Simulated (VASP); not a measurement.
Write the native input for VASP 6.6.1 that does the following.

```yaml
Task: single point
Functional: PBEsol
Dispersion: D4
Potentials_or_basis: VASP PAW PBE potentials, release 64 (S, Ta_pv)
Cutoff: 400 eV
k_mesh: 12 × 12 × 1
Occupations: gaussian, width 0.04 eV
Spin: no spin polarisation
Dipole_correction: yes
Further_INCAR_settings: ALGO = Normal; EDIFF = 1e-06; NBANDS = 18; NELMDL = -8
```

The structure of TaS2 (r_r2.a) lies in POSCAR:

```
TaS2
1.0
    3.2376258951      0.0000000000      0.0000000000
   -1.6188129476      2.8038662731      0.0000000000
    0.0000000000      0.0000000000     24.5200000000
S Ta
2 1
Direct
    0.6666666667      0.3333333333      0.3011965866
    0.6666666667      0.3333333333      0.4296545942
    0.3333333333      0.6666666667      0.3656248408
```

One way to write it, as run:

INCAR

```
SYSTEM = TaS2
ALGO = Normal
DIPOL = 0.5 0.5 0.365
EDIFF = 1E-6
ENCUT = 400
GGA = PS
GGA_COMPAT = .FALSE.
IDIPOL = 3
ISIF = 2
ISMEAR = 0
IVDW = 13
LASPH = .TRUE.
LCHARG = .FALSE.
LDIPOL = .TRUE.
LREAL = .FALSE.
LWAVE = .FALSE.
NBANDS = 18
NELM = 120
NELMDL = -8
PREC = Accurate
SIGMA = 0.04
```

KPOINTS

```
k-points
0
G
  12 12 1
  0 0 0
```

Potentials or basis: VASP PAW PBE potentials, release 64 (S, Ta_pv).

Launch:

```bash
$ cat potpaw_PBE.64/S/POTCAR potpaw_PBE.64/Ta_pv/POTCAR > POTCAR
$ mpirun -np 1 vasp_std > vasp.out
```

Results of the run:

```json
{
  "Largest force": "0.125 eV/Å",
  "Dispersion energy per atom": "-0.127 eV"
}
```

Caveat: the PAW data sets were made with another functional, which shifts forces and pressure a little.

Run time: 2.9 min on 1 thread of Intel Xeon 8259CL, on a shared host, peak memory 0.29 GiB.
